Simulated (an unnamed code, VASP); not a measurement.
# Sc in VASP and in the unnamed code

```
Sc
1.0
     0.00000    2.38402    2.27050
     2.38402    0.00000    2.27050
     2.38402    2.38402    0.00000
Sc
1
Direct
  0.00000 0.00000 0.00000
```

Change from the starting cell: strain +0.050 along x and y, +0.000 along z, atoms carried along.

Alike in both runs: task single point; functional r2SCAN; k mesh 18 × 18 × 18; occupations gaussian, width 0.15 eV; no spin polarisation.

```csv
,VASP,unnamed code
version,VASP 6.6.1,unnamed code
potentials or method,"VASP PAW PBE potentials, release 64 (Sc_sv)","scalar-relativistic, plane waves, PAW"
plane-wave cutoff (eV),520,500
valence electrons in the cell,11,11
```

The unnamed code gave:

| Item | Value |
| --- | --- |
| gap on the k mesh at the Fermi level (eV) | none |
| pressure (GPa) | -1.4 |
| traceless stress, the component that is largest in VASP (GPa) | 0.43 |

Problem. Estimate VASP's values.

Solution. gap on the k mesh at the Fermi level (eV): none; pressure (GPa): -1.2; traceless stress, the component that is largest in VASP (GPa): 0.43.

VASP's potentials were made for PBE, not for r2SCAN. A gap of «none» marks a metal or a gap that the smearing closes.

Cost of the runs:

- unnamed code: 14 s of wall time on 1 thread of an Arm Neoverse V2, started by `dft run input.yaml --threads 1 --pin off --max-ram 2560MiB --backend cpu --events-out ev --progress --plain --runs-dir out`.

Each run was timed once on a shared host, so it is rough. A time includes anything else that the run computed. The unnamed code was a development build. These times show the scale of the cost.
